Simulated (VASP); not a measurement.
**Mg31S33 (a cell with a defect): single point with PBEsol**

Mg31S33 (a cell with a defect):

```
S Mg
1.0
    10.36396    0.00000    0.00000
     0.00000   10.36396    0.00000
     0.00000    0.00000   10.36396
S Mg
33 31
Direct
  0.24979 0.00052 0.00115
  0.24409 0.00054 0.50099
  0.25109 0.50015 0.00076
  0.26868 0.50238 0.49474
  0.75180 0.99996 0.00139
  0.75987 0.99928 0.50089
  0.74702 0.50001 0.00241
  0.74146 0.49890 0.49793
  0.00109 0.25176 0.00113
  0.00377 0.25592 0.50053
  0.00070 0.74855 0.00077
  0.00290 0.74421 0.50048
  0.50047 0.25596 0.00379
  0.50287 0.22411 0.50294
  0.50046 0.74421 0.00292
  0.50102 0.77453 0.50112
  0.00110 0.00051 0.24983
  0.00133 0.99996 0.75186
  0.00076 0.50014 0.25106
  0.00240 0.50000 0.74709
  0.50098 0.00053 0.24415
  0.50087 0.99927 0.75994
  0.49466 0.50230 0.26856
  0.49790 0.49895 0.74138
  0.47397 0.49781 0.47390
  0.25148 0.25191 0.25156
  0.25050 0.25151 0.75096
  0.25029 0.74970 0.25032
  0.25045 0.74895 0.75118
  0.75091 0.25152 0.25052
  0.75201 0.25051 0.75209
  0.75111 0.74894 0.25052
  0.75137 0.74884 0.75140
  0.00052 0.00012 0.00057
  0.00139 0.99988 0.50113
  0.99850 0.50014 0.99852
  0.98005 0.49987 0.49928
  0.50107 0.99989 0.00145
  0.50384 0.99920 0.50389
  0.49926 0.49988 0.98006
  0.25141 0.24907 0.00105
  0.25614 0.24497 0.50139
  0.25118 0.75163 0.00072
  0.25513 0.75653 0.50102
  0.75023 0.24944 0.00122
  0.74675 0.24913 0.50147
  0.74997 0.75051 0.00090
  0.74564 0.74962 0.50097
  0.25108 0.00052 0.25112
  0.25174 0.00012 0.75097
  0.24290 0.50081 0.24308
  0.25229 0.50035 0.75267
  0.75092 0.00012 0.25179
  0.75053 0.99963 0.75057
  0.75264 0.50036 0.25235
  0.74621 0.49965 0.74625
  0.00095 0.24903 0.25147
  0.00113 0.24942 0.75029
  0.00065 0.75164 0.25124
  0.00083 0.75050 0.75003
  0.50129 0.24499 0.25626
  0.50139 0.24907 0.74685
  0.50095 0.75652 0.25518
  0.50090 0.74957 0.74564
```

```
Program                : VASP 6.6.1
Task                   : single point
Functional             : PBEsol
Potentials or basis    : VASP PAW PBE potentials, release 64 (S, Mg)
Cutoff                 : 520 eV
k mesh                 : 1 × 1 × 1, shifted
Occupations            : fermi-dirac, width 0.05 eV
Spin                   : no spin polarisation
Dipole correction      : no
Further INCAR settings : LREAL = Auto; ALGO = Normal; EDIFF = 1e-06; NBANDS = 168; ISYM = 0
```

```json
{
 "Pressure": "0.5 GPa",
 "Largest force": "0.185 eV/Å",
 "Band gap on the k mesh": "1.25 eV"
}
```

Forces in eV/Å, atoms in the order of the input:
```
S   -0.001 -0.002  0.004
S   -0.002 -0.006 -0.003
S    0.000  0.006 -0.002
S    0.047 -0.062 -0.041
S   -0.001 -0.002 -0.003
S    0.006  0.015  0.007
S    0.003  0.002  0.013
S    0.027  0.037  0.023
S    0.000 -0.005  0.001
S   -0.013 -0.013 -0.002
S   -0.001  0.001 -0.001
S    0.015 -0.012 -0.006
S   -0.002 -0.016 -0.012
S   -0.028 -0.060 -0.027
S   -0.008 -0.011  0.015
S    0.031 -0.051  0.025
S    0.004 -0.001  0.000
S   -0.003 -0.002 -0.002
S   -0.008  0.006  0.004
S    0.011  0.002  0.000
S   -0.006 -0.005 -0.002
S    0.006  0.014  0.005
S   -0.040 -0.058  0.053
S    0.023  0.033  0.031
S   -0.068  0.158 -0.068
S   -0.008  0.013 -0.007
S    0.005 -0.014  0.003
S    0.010 -0.015  0.011
S   -0.003  0.013  0.000
S    0.003 -0.014  0.008
S   -0.001  0.008 -0.001
S    0.000  0.012 -0.003
S    0.003 -0.011  0.003
Mg  -0.002  0.000 -0.002
Mg   0.000  0.008  0.000
Mg   0.004  0.001  0.003
Mg  -0.016 -0.003  0.001
Mg   0.001  0.008 -0.001
Mg  -0.003  0.026 -0.002
Mg   0.000 -0.003 -0.018
Mg   0.002  0.003 -0.005
Mg   0.003 -0.005  0.004
Mg  -0.001 -0.002 -0.004
Mg  -0.003  0.011 -0.002
Mg  -0.002 -0.002 -0.002
Mg   0.003 -0.002 -0.001
Mg   0.003  0.002 -0.004
Mg  -0.003 -0.006  0.004
Mg   0.000  0.002  0.001
Mg  -0.001  0.004 -0.001
Mg   0.009 -0.001  0.001
Mg   0.001 -0.007  0.010
Mg  -0.001  0.005 -0.002
Mg  -0.001  0.004  0.000
Mg   0.009 -0.007 -0.002
Mg  -0.005  0.001 -0.005
Mg  -0.004  0.003  0.001
Mg  -0.001 -0.002 -0.002
Mg  -0.003 -0.002 -0.003
Mg  -0.003  0.002  0.004
Mg   0.005 -0.006  0.000
Mg  -0.001  0.001  0.003
Mg  -0.001  0.010 -0.003
Mg   0.005 -0.004  0.001
```

Stress tensor (GPa, compression positive):
```
 0.02 -0.02  0.10
-0.02  1.60 -0.02
 0.10 -0.02  0.02
```

Levels at points of the mesh, in eV from the valence-band top:
| k point | band 126 | band 127 | band 128 | band 129 | band 130 | band 131 | band 132 | band 133 | band 134 | band 135 |
| --- | --- | --- | --- | --- | --- | --- | --- | --- | --- | --- |
| (0.25, 0.25, 0.25) | -1.43 | -1.42 | -1.22 | -1.20 | -0.01 | 1.26 | 1.72 | 2.19 | 2.24 | 2.62 |

Run time: 45 min on 1 thread of Oxide Virtual Turin-like Processor (shared host), peak memory 1.2 GiB.

Caveat: the PAW data sets were made with another functional, which shifts forces and pressure a little.
